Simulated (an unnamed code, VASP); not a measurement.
Cs2SnI6: VASP beside the unnamed code

```
Cs Sn I
1.0
     0.00000   -5.64128    5.64128
     0.00000    5.64128    5.64128
   -11.28257    0.00000    0.00000
Cs Sn I
4 2 12
Direct
  0.00000 0.50000 0.75000
  0.50000 0.00000 0.25000
  0.00000 0.50000 0.25000
  0.50000 0.00000 0.75000
  0.00000 0.00000 0.00000
  0.50000 0.50000 0.50000
  0.00000 0.00000 0.25242
  0.50000 0.50000 0.75242
  0.75242 0.24758 0.50000
  0.25242 0.74758 0.00000
  0.24758 0.75242 0.50000
  0.74758 0.25242 0.00000
  0.00000 0.00000 0.74758
  0.50000 0.50000 0.24758
  0.24758 0.24758 0.50000
  0.74758 0.74758 0.00000
  0.75242 0.75242 0.50000
  0.25242 0.25242 0.00000
```

Alike in both runs: task single point; functional LDA; k mesh 3 × 3 × 3; occupations gaussian, width 0.1 eV; no spin polarisation.

|  | VASP | unnamed code |
| --- | --- | --- |
| version | VASP 6.6.1 | unnamed code |
| potentials or method | VASP PAW LDA potentials, release 64 (Cs_sv, Sn_d, I) | scalar-relativistic, plane waves, PAW |
| plane-wave cutoff (eV) | 500 | 420 |
| valence electrons in the cell | 148 | 268 |

VASP gave:

| Quantity | Value |
| --- | --- |
| gap on the k mesh at the Fermi level (eV) | none |
| pressure (GPa) | 0.0 |
| rms of the force components (eV/Å) | 0.004 |

Problem. What did the unnamed code give for the same quantities?

Solution. gap on the k mesh at the Fermi level (eV): none; pressure (GPa): 0.0; rms of the force components (eV/Å): 0.001.

LDA's correlation is that of Perdew and Zunger in VASP and of Perdew and Wang (1992) in the unnamed code. Atom by atom the forces differ by 0.003 eV/Å (rms over components). A gap of «none» marks a metal or a gap that the smearing closes. VASP's potentials hold 148 valence electrons a cell and the unnamed code's 268, so a difference there can come from the potentials and not from the codes.

Spin-orbit coupling is off throughout.

Cost of the runs:

|  | VASP | unnamed code |
| --- | --- | --- |
| wall time | not given | 5.8 s |
| run on | 1 core | 8 threads |
| processor | Intel Xeon Platinum 8259CL (Skylake/Cascade Lake) | Intel Xeon 6975P-C (Granite Rapids) |
| launch command | `mpirun -np 1 vasp_std > vasp.out` | `dft run input.yaml --threads 8 --pin off --max-ram 20480MiB --backend cpu --events-out ev --progress --plain --runs-dir out` |

Each time is that of a single run on a host shared with other jobs, which can slow it. A time includes anything else that the run computed. The unnamed code was a development build.
